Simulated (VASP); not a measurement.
# Li2Ti2O3 (P2_1/c) in VASP: single point with PBE

Aim: the single point of Li2Ti2O3 with PBE.

Everything below comes from runs of VASP 6.6.1. Logs are shortened: lines on timing, memory, paths and dates and some standing lists are left out, and cuts for length are marked.

## Step 1: The cell of the first run

The structure is monoclinic, space group P2_1/c (No. 14). The conventional cell has a = 5.430 Å, b = 5.553 Å, c = 5.492 Å, α = 90.00°, β = 117.55°, γ = 90.00°. Within 2.4 Å of Ti (site symmetry 1) lie 4 O at 1.80 to 1.91 Å. Li (site symmetry 1) has 7 O at 2.10 to 3.11 Å and 7 Ti at 2.75 to 3.11 Å and 5 Li at 2.85 to 3.30 Å within 3.3 Å. O (site symmetry 1) has 3 Ti at 1.80 to 1.91 Å and 1 Li at 2.10 Å within 2.4 Å. Within 2.4 Å of O (site symmetry -1) lie 2 Ti at 1.80 Å and 4 Li at 2.19 to 2.23 Å.

## Step 2: Single point, PBE

Contents of INCAR:

```
PREC     = Accurate       # precision mode
ENCUT    = 520            # plane-wave cutoff, eV
EDIFF    = 1E-6           # SCF threshold, eV
ISMEAR   = -1             # smearing method
SIGMA    = 0.1            # smearing width, eV
LREAL    = False          # projectors in reciprocal space
LASPH    = True           # aspherical terms in the spheres
NELM     = 60             # most SCF steps
ALGO     = Normal         # electronic algorithm
ISIF     = 2              # what is computed and relaxed
LWAVE    = False          # write WAVECAR
LCHARG   = False          # write CHGCAR
GGA      = PE             # functional
NBANDS   = 61             # bands
```

Contents of KPOINTS:

```
Automatic mesh
0
Gamma
  5 4 5
```

Contents of POSCAR:

```
Li2Ti2O3
1.0
    5.4295993900      0.0000000000      0.0000000000
    0.0000000000      5.5527441900      0.0000000000
   -2.5402223700      0.0000000000      4.8693428200
Ti Li O
4 4 6
Direct
    0.3350000000      0.1220000000      0.0730000000
    0.6650000000      0.6220000000      0.4270000000
    0.6650000000      0.8780000000      0.9270000000
    0.3350000000      0.3780000000      0.5730000000
    0.1520000000      0.8460000000      0.4110000000
    0.8480000000      0.3460000000      0.0890000000
    0.8480000000      0.1540000000      0.5890000000
    0.1520000000      0.6540000000      0.9110000000
    0.3720000000      0.4250000000      0.2470000000
    0.6280000000      0.9250000000      0.2530000000
    0.6280000000      0.5750000000      0.7530000000
    0.3720000000      0.0750000000      0.7470000000
    0.0000000000      0.0000000000      0.0000000000
    0.0000000000      0.5000000000      0.5000000000
```

Potentials or basis: VASP PAW PBE potentials, release 64 (Ti_sv, Li_sv, O).

On the command line:

```console
$ cat potpaw_PBE.64/Ti_sv/POTCAR potpaw_PBE.64/Li_sv/POTCAR potpaw_PBE.64/O/POTCAR > POTCAR
$ mpirun -np 1 vasp_std > vasp.out
```

OUTCAR:

```text
PREC = Accurate
   ENCUT = 520
   EDIFF = 1E-6
   ISMEAR = -1
   LREAL = False
   LASPH = True
   NELM = 60
   ISIF = 2
   GGA = PE

 ion  position               nearest neighbor table
   1  0.335  0.122  0.073-  10 1.80  13 1.80   9 1.90  12 1.91   3 2.65   7 2.75
   2  0.665  0.622  0.427-   9 1.80  14 1.80  10 1.90  11 1.91   4 2.65   8 2.75
   3  0.665  0.878  0.927-  12 1.80  13 1.80  11 1.90  10 1.91   1 2.65   5 2.75
   4  0.335  0.378  0.573-  11 1.80  14 1.80  12 1.90   9 1.91   2 2.65   6 2.75
   5  0.152  0.846  0.411-  12 2.10  13 2.19  14 2.23   3 2.75
   6  0.848  0.346  0.089-  11 2.10  14 2.19  13 2.23   4 2.75
   7  0.848  0.154  0.589-  10 2.10  13 2.19  14 2.23   1 2.75
   8  0.152  0.654  0.911-   9 2.10  14 2.19  13 2.23   2 2.75
   9  0.372  0.425  0.247-   2 1.80   1 1.90   4 1.91   8 2.10
  10  0.628  0.925  0.253-   1 1.80   2 1.90   3 1.91   7 2.10
  11  0.628  0.575  0.753-   4 1.80   3 1.90   2 1.91   6 2.10
  12  0.372  0.075  0.747-   3 1.80   4 1.90   1 1.91   5 2.10
  13  0.000  0.000  0.000-   1 1.80   3 1.80   5 2.19   7 2.19   6 2.23   8 2.23
  14  0.000  0.500  0.500-   2 1.80   4 1.80   6 2.19   8 2.19   7 2.23   5 2.23

  LATTYP: Found a simple monoclinic cell.
 ALAT       =     5.4295993900
 B/A-ratio  =     1.0226802737
 C/A-ratio  =     1.0115122102
 COS(beta)  =    -0.4625224519

  Lattice vectors:

 A1 = (   5.4295993900,   0.0000000000,   0.0000000000)
 A2 = (   0.0000000000,   5.5527441900,   0.0000000000)
 A3 = (  -2.5402223700,   0.0000000000,   4.8693428200)

Analysis of symmetry for initial positions (statically):
=====================================================================
 Subroutine PRICEL returns:
 Original cell was already a primitive cell.

 Routine SETGRP: Setting up the symmetry group for a
 simple monoclinic supercell.

 Subroutine GETGRP returns: Found  4 space group operations
 (whereof  2 operations were pure point group operations)
 out of a pool of  4 trial point group operations.

The static configuration has the point symmetry S_2 .
 The point group associated with its full space group is C_2h.

Analysis of symmetry for dynamics (positions and initial velocities):
=====================================================================
 Subroutine PRICEL returns:
 Original cell was already a primitive cell.

 Routine SETGRP: Setting up the symmetry group for a
 simple monoclinic supercell.

 Subroutine GETGRP returns: Found  4 space group operations
 (whereof  2 operations were pure point group operations)
 out of a pool of  4 trial point group operations.

The dynamic configuration has the point symmetry S_2 .
 The point group associated with its full space group is C_2h.
[... 140 lines left out ...]
   IALGO  =     38    algorithm
   IMIX   =      4    mixing-type and parameters
     AMIX     =   0.40;   BMIX     =  1.00
     AMIX_MAG =   1.60;   BMIX_MAG =  1.00
  volume/ion in A,a.u.               =      10.49        70.76
  Fermi-wavevector in a.u.,A,eV,Ry     =   1.420965  2.685234 27.472079  2.019141
  Thomas-Fermi vector in A             =   2.541824
   LORBIT       =      0    0 simple, 1 ext, 2 COOP (PROOUT), +10 PAW based schemes
   GGA     = PE    functional components
   LHFCALC =     F    Hartree Fock is set to
   AEXX    =    0.0000 exact exchange contribution
   IVDW    =     0    specifies the selected vdW correction
   LEPSILON=     F    determine dielectric tensor
   LRPA    =     F    only Hartree local field effects (RPA)
 non-spin polarized calculation
  energy-cutoff  :      520.00
  volume of cell :      146.81
 maximum number of plane-waves:      3973
   NGX = 21   NGY = 21   NGZ = 21

 number of electron      95.9999945 magnetization

 Free energy of the ion-electron system (eV)
  ---------------------------------------------------
  ext. energy  EPLUGINS =         0.00000000
  ---------------------------------------------------
  free energy    TOTEN  =       -91.73794720 eV

  energy without entropy =      -91.48332938  energy(sigma->0) =      -91.61063829

 E-fermi :   8.1381     XC(G=0): -10.7868

 val. band max:        8.1372286081   @ k =  -0.4000   0.0000   0.2000
 cond. band min:       8.1405798157   @ k =   0.4000   0.0000  -0.0000
 fundamental gap:      0.0033512076
 Fermi energy:         8.1381023982

 k-point     1 :       0.0000    0.0000    0.0000
  band No.  band energies     occupation
      1     -49.5211      2.00000
      2     -49.4817      2.00000
      3     -49.4269      2.00000
      4     -49.4122      2.00000
      5     -39.8346      2.00000
      6     -39.8242      2.00000
[... 1501 lines left out ...]
     59      10.4480      0.00000
     60      10.4481      0.00000

 [... further k-points ...]

 [bands above 60 left out]

------------------------ aborting loop because EDIFF is reached ----------------------------------------

  FORCE on cell =-STRESS in cart. coord.  units (eV):
  Direction    XX          YY          ZZ          XY          YZ          ZX
  --------------------------------------------------------------------------------------
  -------------------------------------------------------------------------------------
  Total       39.7227838     22.6787028     24.5237902      0.0000000      0.0000000      4.8287060
  in kB      433.5153245    247.5044358    267.6408305      0.0000000      0.0000000     52.6981712
  external PRESSURE =     316.2201969 kB  Pullay stress =       0.0000000 kB

 VOLUME and BASIS-vectors are now :
 -----------------------------------------------------------------------------
  energy-cutoff  :      520.00
  volume of cell :      146.81
      direct lattice vectors                 reciprocal lattice vectors
     5.429599390  0.000000000  0.000000000     0.184175651  0.000000000  0.096080133
     0.000000000  5.552744190  0.000000000     0.000000000  0.180091134  0.000000000
    -2.540222370  0.000000000  4.869342820     0.000000000  0.000000000  0.205366522

 POSITION                                       TOTAL-FORCE (eV/Angst)
 -----------------------------------------------------------------------------------
      1.63348      0.67743      0.35546        -0.142167      2.450890      1.195314
      2.52601      3.45381      2.07921         0.142167      2.450890     -1.195314
      1.25590      4.87531      4.51388         0.142167     -2.450890     -1.195314
      0.36337      2.09894      2.79013        -0.142167     -2.450890      1.195314
     -0.21873      4.69762      2.00130        -0.095620      0.444890      0.197942
      4.37822      1.92125      0.43337         0.095620      0.444890     -0.197942
      3.10811      0.85512      2.86804         0.095620     -0.444890     -0.197942
     -1.48884      3.63149      4.43597        -0.095620     -0.444890      0.197942
      1.39238      2.35992      1.20273        -2.072973      0.206772     -2.719539
      2.76711      5.13629      1.23194         2.072973      0.206772      2.719539
      1.49700      3.19283      3.66662         2.072973     -0.206772      2.719539
      0.12226      0.41646      3.63740        -2.072973     -0.206772     -2.719539
      0.00000      0.00000      0.00000         0.000000     -0.000000      0.000000
     -1.27011      2.77637      2.43467         0.000000     -0.000000      0.000000
 -----------------------------------------------------------------------------------
    total drift:                                0.000000     -0.000000     -0.000000

  FREE ENERGIE OF THE ION-ELECTRON SYSTEM (eV)
  ---------------------------------------------------
  free  energy   TOTEN  =       -91.7379471997 eV

  energy  without entropy=      -91.4833293846  energy(sigma->0) =      -91.61063829
```

OSZICAR:

```text
N       E                     dE             d eps       ncg     rms          rms(c)
DAV:   1     0.144761980603E+04    0.14476E+04   -0.45897E+04  4758   0.187E+03
DAV:   2     0.163469353528E+03   -0.12842E+04   -0.12195E+04  4805   0.587E+02
DAV:   3    -0.831690016785E+02   -0.24664E+03   -0.24033E+03  6354   0.225E+02
DAV:   4    -0.108009611351E+03   -0.24841E+02   -0.24052E+02  7612   0.714E+01
DAV:   5    -0.110381554660E+03   -0.23719E+01   -0.23259E+01  7700   0.167E+01    0.445E+01
DAV:   6    -0.938410687365E+02    0.16540E+02   -0.14621E+02  7123   0.823E+01    0.201E+01
DAV:   7    -0.917168644481E+02    0.21242E+01   -0.42270E+01  6735   0.371E+01    0.151E+01
DAV:   8    -0.916850679049E+02    0.31797E-01   -0.24654E+00  7124   0.894E+00    0.497E+00
DAV:   9    -0.917377982989E+02   -0.52730E-01   -0.48113E-01  7775   0.280E+00    0.119E+00
DAV:  10    -0.917382234258E+02   -0.42513E-03   -0.89134E-02  7196   0.196E+00    0.456E-01
DAV:  11    -0.917379398502E+02    0.28358E-03   -0.11967E-02  7404   0.646E-01    0.869E-02
DAV:  12    -0.917379389428E+02    0.90742E-06   -0.85888E-04  6980   0.162E-01    0.552E-02
DAV:  13    -0.917379504080E+02   -0.11465E-04   -0.23052E-04  7324   0.101E-01    0.300E-02
DAV:  14    -0.917379471916E+02    0.32165E-05   -0.48753E-05  7140   0.478E-02    0.523E-03
DAV:  15    -0.917379471997E+02   -0.81873E-08   -0.34243E-06  4980   0.991E-03
   1 F= -.91737947E+02 E0= -.91610638E+02  d E =-.254618E+00
```

It took 16 min on 1 thread of AMD EPYC 7R43 (Zen 3), shared host; peak memory 0.36 GiB.

What came out:

| Quantity | Value |
| --- | --- |
| Free energy | -91.7379 eV |
| Largest force | 3.426 eV/Å |
| Band gap on the k mesh | zero (bands 48 and 49 overlap by 0.10 eV) |

Forces on the atoms (eV/Å):
```
Ti  -0.142  2.451  1.195
Ti   0.142  2.451 -1.195
Ti   0.142 -2.451 -1.195
Ti  -0.142 -2.451  1.195
Li  -0.096  0.445  0.198
Li   0.096  0.445 -0.198
Li   0.096 -0.445 -0.198
Li  -0.096 -0.445  0.198
O   -2.073  0.207 -2.720
O    2.073  0.207  2.720
O    2.073 -0.207  2.720
O   -2.073 -0.207 -2.720
O    0.000  0.000  0.000
O    0.000  0.000  0.000
```

Levels at points of the mesh, in eV from the Fermi level:
```csv
k point,band 46,band 47,band 48,band 49,band 50,band 51
"(0.00, 0.00, 0.00)",-1.08,-0.51,-0.32,-0.01,0.09,0.46
"(0.00, 0.50, 0.00)",-0.83,-0.38,-0.38,-0.03,-0.03,0.92
```

Caveat: the cutoff is under 1.25 times the usual one of these potentials, so pressure, stress and relaxed cells hold a basis-set (Pulay) error; forces of over 1 eV/Å act on the atoms, so gaps and moduli don't describe the material at rest.
